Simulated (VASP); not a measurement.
# AcSb (P6_3mc) in VASP: single point with PBE

Aim: the single point of AcSb with PBE.

Program: VASP 6.6.1. These are calculated values, not measurements. Logs are shortened: lines on timing, memory, paths and dates and some standing lists are left out, and cuts for length are marked.

## Step 1: The cell of the first run

The structure is hexagonal, space group P6_3mc (No. 186). Conventional cell: a = 5.334 Å, b = 5.334 Å, c = 8.736 Å, α = 90.00°, β = 90.00°, γ = 120.00°. Ac (site symmetry 3m) has 4 Sb at 3.27 Å within 4.3 Å. Within 4.3 Å of Sb (site symmetry 3m) lie 4 Ac at 3.27 Å.

## Step 2: Single point, PBE

Contents of INCAR:

```
SYSTEM = AcSb
  ALGO = Normal
  EDIFF = 1E-7
  ENCUT = 520
  GGA = PE
  ISIF = 2
  ISMEAR = 0
  LASPH = .TRUE.
  LCHARG = .FALSE.
  LREAL = .FALSE.
  LWAVE = .FALSE.
  NBANDS = 24
  NELM = 100
  PREC = Accurate
  SIGMA = 0.05
```

Contents of KPOINTS:

```
k-points
0
G
  4 4 2
  0 0 0
```

Contents of POSCAR:

```
AcSb
1.0
    5.3340782640      0.0000000000      0.0000000000
   -2.6670391320      4.6194472824      0.0000000000
    0.0000000000      0.0000000000      8.7359886436
Ac Sb
2 2
Direct
    0.6666666667      0.3333333333      0.0000000000
    0.3333333333      0.6666666667      0.5000000000
    0.6666666667      0.3333333333      0.6252000000
    0.3333333333      0.6666666667      0.1252000000
```

Potentials or basis: VASP PAW PBE potentials, release 64 (Ac, Sb).

On the command line:

```console
$ cat potpaw_PBE.64/Ac/POTCAR potpaw_PBE.64/Sb/POTCAR > POTCAR
$ mpirun -np 1 vasp_std > vasp.out
```

OUTCAR:

```text
SYSTEM = AcSb
   EDIFF = 1E-7
   ENCUT = 520
   GGA = PE
   ISIF = 2
   ISMEAR = 0
   LASPH = .TRUE.
   LREAL = .FALSE.
   NELM = 100
   PREC = Accurate

 ion  position               nearest neighbor table
   1  0.667  0.333  0.000-   4 3.27   4 3.27   4 3.27   3 3.27
   2  0.333  0.667  0.500-   3 3.27   3 3.27   3 3.27   4 3.27
   3  0.667  0.333  0.625-   2 3.27   2 3.27   2 3.27   1 3.27
   4  0.333  0.667  0.125-   1 3.27   1 3.27   1 3.27   2 3.27

  LATTYP: Found a hexagonal cell.
 ALAT       =     5.3340782640
 C/A-ratio  =     1.6377691161

  Lattice vectors:

 A1 = (   5.3340782640,   0.0000000000,   0.0000000000)
 A2 = (  -2.6670391320,   4.6194472824,   0.0000000000)
 A3 = (   0.0000000000,   0.0000000000,   8.7359886436)

Analysis of symmetry for initial positions (statically):
=====================================================================
 Subroutine PRICEL returns:
 Original cell was already a primitive cell.

 Routine SETGRP: Setting up the symmetry group for a
 hexagonal supercell.

 Subroutine GETGRP returns: Found 12 space group operations
 (whereof  6 operations were pure point group operations)
 out of a pool of 24 trial point group operations.

The static configuration has the point symmetry C_3v.
 The point group associated with its full space group is C_6v.

Analysis of symmetry for dynamics (positions and initial velocities):
=====================================================================
 Subroutine PRICEL returns:
 Original cell was already a primitive cell.

 Routine SETGRP: Setting up the symmetry group for a
 hexagonal supercell.

 Subroutine GETGRP returns: Found 12 space group operations
 (whereof  6 operations were pure point group operations)
 out of a pool of 24 trial point group operations.

The dynamic configuration has the point symmetry C_3v.
 The point group associated with its full space group is C_6v.

 Subroutine INISYM returns: Found 12 space group operations
 (whereof  6 operations are pure point group operations),
 and found     1 'primitive' translations

----------------------------------------------------------------------------------------

                                     Primitive cell

  volume of cell :     215.2591

  direct lattice vectors                    reciprocal lattice vectors
     5.334078264  0.000000000  0.000000000     0.187473815  0.108238057  0.000000000
    -2.667039132  4.619447282  0.000000000     0.000000000  0.216476115  0.000000000
     0.000000000  0.000000000  8.735988644     0.000000000  0.000000000  0.114469013

  length of vectors
     5.334078264  5.334078264  8.735988644     0.216476115  0.216476115  0.114469013

  position of ions in fractional coordinates (direct lattice)
     0.666666667  0.333333333  0.000000000
     0.333333333  0.666666667  0.500000000
     0.666666667  0.333333333  0.625200000
     0.333333333  0.666666667  0.125200000

  ion indices of the primitive-cell ions
   primitive index   ion index
                 1           1
                 2           2
                 3           3
                 4           4

----------------------------------------------------------------------------------------

 KPOINTS: k-points

Automatic generation of k-mesh.
 Grid dimensions read from file:
 generate k-points for:    4    4    2

 Generating k-lattice:

  Cartesian coordinates                     Fractional coordinates (reciprocal lattice)
     0.046868454  0.027059514  0.000000000     0.250000000 -0.000000000  0.000000000
     0.000000000  0.054119029  0.000000000     0.000000000  0.250000000  0.000000000
     0.000000000  0.000000000  0.057234507     0.000000000  0.000000000  0.500000000

  Length of vectors
     0.054119029  0.054119029  0.057234507

  Shift w.r.t. Gamma in fractional coordinates (k-lattice)
     0.000000000  0.000000000  0.000000000

 Subroutine IBZKPT returns following result:
 ===========================================

 Found      8 irreducible k-points:

 Following reciprocal coordinates:
            Coordinates               Weight
  0.000000  0.000000  0.000000      1.000000
  0.250000 -0.000000  0.000000      6.000000
  0.500000 -0.000000  0.000000      3.000000
  0.250000  0.250000  0.000000      6.000000
  0.000000  0.000000  0.500000      1.000000
  0.250000 -0.000000  0.500000      6.000000
  0.500000 -0.000000  0.500000      3.000000
  0.250000  0.250000  0.500000      6.000000
   k-points           NKPTS =      8   k-points in BZ     NKDIM =      8   number of bands    NBANDS=     24
   number of dos      NEDOS =    301   number of ions     NIONS =      4
   total plane-waves  NPLWV = 112000
   dimension x,y,z NGX =    40 NGY =   40 NGZ =   70
   dimension x,y,z NGXF=    80 NGYF=   80 NGZF=  140
   ions per type =               2   2
   NGX,Y,Z   is equivalent  to a cutoff of  12.47, 12.47, 13.32 a.u.
   NGXF,Y,Z  is equivalent  to a cutoff of  24.93, 24.93, 26.64 a.u.
 SYSTEM =  AcSb
   PREC   = accura    normal or accurate (medium, high low for compatibility)
   ISTART =      0    job   : 0-new  1-cont  2-samecut
   ICHARG =      2    charge: 1-file 2-atom 10-const
   ISPIN  =      1    spin polarized calculation?
   LNONCOLLINEAR =      F non collinear calculations
   LSORBIT =      F    spin-orbit coupling
   LASPH  =      T    aspherical Exc in radial PAW
   ENCUT  =  520.0 eV  38.22 Ry    6.18 a.u.   9.92  9.92 16.24*2*pi/ulx,y,z
   NELM   =    100;   NELMIN=  2; NELMDL= -5     # of ELM steps
   EDIFF  = 0.1E-06   stopping-criterion for ELM
   LREAL  =      F    real-space projection
   EDIFFG = 0.1E-05   stopping-criterion for IOM
   NSW    =      0    number of steps for IOM
   IBRION =     -1    ionic relax: 0-MD 1-quasi-New 2-CG
   NFREE  =      0    steps in history (QN), initial steepest desc. (CG)
   ISIF   =      2    stress and relaxation
   ISYM   =      2    0-nonsym 1-usesym 2-fastsym
   POTIM  = 0.5000    time-step for ionic-motion
   TEBEG  =    0.0;   TEEND  =   0.0 temperature during run
   PSTRESS=    0.0 pullay stress
   NELECT =      32.0000    total number of electrons
   NUPDOWN=      -1.0000    fix difference up-down
   EMIN   =  10.00;   EMAX   =-10.00  energy-range for DOS
[... 5 lines left out ...]
     AMIX     =   0.40;   BMIX     =  1.00
     AMIX_MAG =   1.60;   BMIX_MAG =  1.00
  volume/ion in A,a.u.               =      53.81       363.16
  Fermi-wavevector in a.u.,A,eV,Ry     =   0.867237  1.638840 10.232936  0.752100
  Thomas-Fermi vector in A             =   1.985742
   LORBIT       =      0    0 simple, 1 ext, 2 COOP (PROOUT), +10 PAW based schemes
   GGA     = PE    functional components
   LHFCALC =     F    Hartree Fock is set to
   AEXX    =    0.0000 exact exchange contribution
   IVDW    =     0    specifies the selected vdW correction
   LEPSILON=     F    determine dielectric tensor
   LRPA    =     F    only Hartree local field effects (RPA)
 non-spin polarized calculation
 Gauss-broadening in eV      SIGMA  =   0.05
  energy-cutoff  :      520.00
  volume of cell :      215.26
 maximum number of plane-waves:      5828
 NGX is ok and might be reduce to    40
   NGX = 19   NGY = 19   NGZ = 33

 number of electron      31.9999999 magnetization

 Free energy of the ion-electron system (eV)
  ---------------------------------------------------
  ext. energy  EPLUGINS =         0.00000000
  ---------------------------------------------------
  free energy    TOTEN  =       -19.39453347 eV

  energy without entropy =      -19.39453347  energy(sigma->0) =      -19.39453347

 E-fermi :   2.8900     XC(G=0):  -7.5981

 val. band max:        2.6125818413   @ k =   0.5000  -0.0000   0.0000
 cond. band min:       4.1600775595   @ k =   0.0000   0.0000   0.0000
 fundamental gap:      1.5474957182
 Fermi energy:         2.8900128647

 k-point     1 :       0.0000    0.0000    0.0000
  band No.  band energies     occupation
      1     -32.5286      2.00000
      2     -32.5267      2.00000
      3     -12.3443      2.00000
      4     -12.2206      2.00000
      5     -12.2206      2.00000
      6     -12.2029      2.00000
[... 16 lines left out ...]
     23       6.0458      0.00000
     24       6.4615      0.00000

 k-point     2 :       0.2500   -0.0000    0.0000
  band No.  band energies     occupation
      1     -32.5277      2.00000
      2     -32.5262      2.00000
      3     -12.3352      2.00000
      4     -12.2655      2.00000
      5     -12.2586      2.00000
      6     -12.2334      2.00000
[... 16 lines left out ...]
     23       6.5661      0.00000
     24       6.7606      0.00000

 k-point     3 :       0.5000   -0.0000    0.0000
  band No.  band energies     occupation
      1     -32.5266      2.00000
      2     -32.5260      2.00000
      3     -12.3484      2.00000
      4     -12.3249      2.00000
      5     -12.2657      2.00000
      6     -12.2458      2.00000
[... 16 lines left out ...]
     23       6.1188      0.00000
     24       6.3105      0.00000

 k-point     4 :       0.2500    0.2500    0.0000
  band No.  band energies     occupation
      1     -32.5266      2.00000
      2     -32.5260      2.00000
      3     -12.3357      2.00000
      4     -12.3141      2.00000
      5     -12.2617      2.00000
      6     -12.2602      2.00000
[... 16 lines left out ...]
     23       6.5562      0.00000
     24       6.8881      0.00000

 k-point     5 :       0.0000    0.0000    0.5000
  band No.  band energies     occupation
      1     -32.5276      2.00000
      2     -32.5276      2.00000
      3     -12.2747      2.00000
      4     -12.2747      2.00000
      5     -12.2118      2.00000
      6     -12.2118      2.00000
[... 16 lines left out ...]
     23       6.9785      0.00000
     24       6.9809      0.00000

 k-point     6 :       0.2500   -0.0000    0.5000
  band No.  band energies     occupation
      1     -32.5270      2.00000
      2     -32.5270      2.00000
      3     -12.3038      2.00000
      4     -12.3038      2.00000
      5     -12.2322      2.00000
      6     -12.2322      2.00000
[... 16 lines left out ...]
     23       6.6105      0.00000
     24       6.6105      0.00000

 k-point     7 :       0.5000   -0.0000    0.5000
  band No.  band energies     occupation
      1     -32.5263      2.00000
      2     -32.5263      2.00000
      3     -12.3498      2.00000
      4     -12.3498      2.00000
      5     -12.2339      2.00000
      6     -12.2339      2.00000
[... 16 lines left out ...]
     23       6.4226      0.00000
     24       6.4231      0.00000

 k-point     8 :       0.2500    0.2500    0.5000
  band No.  band energies     occupation
      1     -32.5263      2.00000
      2     -32.5263      2.00000
      3     -12.3384      2.00000
      4     -12.3384      2.00000
      5     -12.2503      2.00000
      6     -12.2503      2.00000
[... 16 lines left out ...]
     23       6.3773      0.00000
     24       6.3773      0.00000

------------------------ aborting loop because EDIFF is reached ----------------------------------------

  FORCE on cell =-STRESS in cart. coord.  units (eV):
  Direction    XX          YY          ZZ          XY          YZ          ZX
  --------------------------------------------------------------------------------------
  -------------------------------------------------------------------------------------
  Total       -0.2223090     -0.2223090     -1.3040740     -0.0000000      0.0000000      0.0000000
  in kB       -1.6546504     -1.6546504     -9.7062474     -0.0000000      0.0000000      0.0000000
  external PRESSURE =      -4.3385161 kB  Pullay stress =       0.0000000 kB

 VOLUME and BASIS-vectors are now :
 -----------------------------------------------------------------------------
  energy-cutoff  :      520.00
  volume of cell :      215.26
      direct lattice vectors                 reciprocal lattice vectors
     5.334078264  0.000000000  0.000000000     0.187473815  0.108238057  0.000000000
    -2.667039132  4.619447282  0.000000000     0.000000000  0.216476115  0.000000000
     0.000000000  0.000000000  8.735988644     0.000000000  0.000000000  0.114469013

 POSITION                                       TOTAL-FORCE (eV/Angst)
 -----------------------------------------------------------------------------------
      2.66704      1.53982      0.00000         0.000000     -0.000000      0.093029
     -0.00000      3.07963      4.36799        -0.000000      0.000000      0.093029
      2.66704      1.53982      5.46174        -0.000000      0.000000     -0.093029
     -0.00000      3.07963      1.09375         0.000000     -0.000000     -0.093029
 -----------------------------------------------------------------------------------
    total drift:                                0.000000     -0.000000     -0.000263

  FREE ENERGIE OF THE ION-ELECTRON SYSTEM (eV)
  ---------------------------------------------------
  free  energy   TOTEN  =       -19.3945334719 eV

  energy  without entropy=      -19.3945334719  energy(sigma->0) =      -19.39453347
```

Wall time 35 s (1 thread of Intel Xeon 6975P-C (Granite Rapids), shared host); peak memory 0.33 GiB.

Results:

| Quantity | Value |
| --- | --- |
| Free energy | -19.3945 eV |
| Pressure | -0.4 GPa |
| Largest force | 0.093 eV/Å |
| Band gap on the k mesh | 1.55 eV (least direct gap 1.67 eV) |

Forces on the atoms (eV/Å):
```
Ac   0.000  0.000  0.093
Ac   0.000  0.000  0.093
Sb   0.000  0.000 -0.093
Sb   0.000  0.000 -0.093
```

Levels at points of the mesh, in eV from the valence-band top:
| k point | band 14 | band 15 | band 16 | band 17 | band 18 | band 19 |
| --- | --- | --- | --- | --- | --- | --- |
| (0.00, 0.00, 0.00) | -0.82 | -0.55 | -0.55 | 1.55 | 2.24 | 2.24 |
| (0.50, 0.00, 0.00) | -0.50 | -0.39 | 0.00 | 1.67 | 1.89 | 2.56 |
| (0.00, 0.00, 0.50) | -0.71 | -0.71 | -0.71 | 2.64 | 2.64 | 2.80 |
| (0.50, 0.00, 0.50) | -0.36 | -0.30 | -0.30 | 2.16 | 2.16 | 2.79 |

Caveat: spin-orbit coupling is left out, which moves the levels of the heavy elements. A k mesh can miss the band edges.
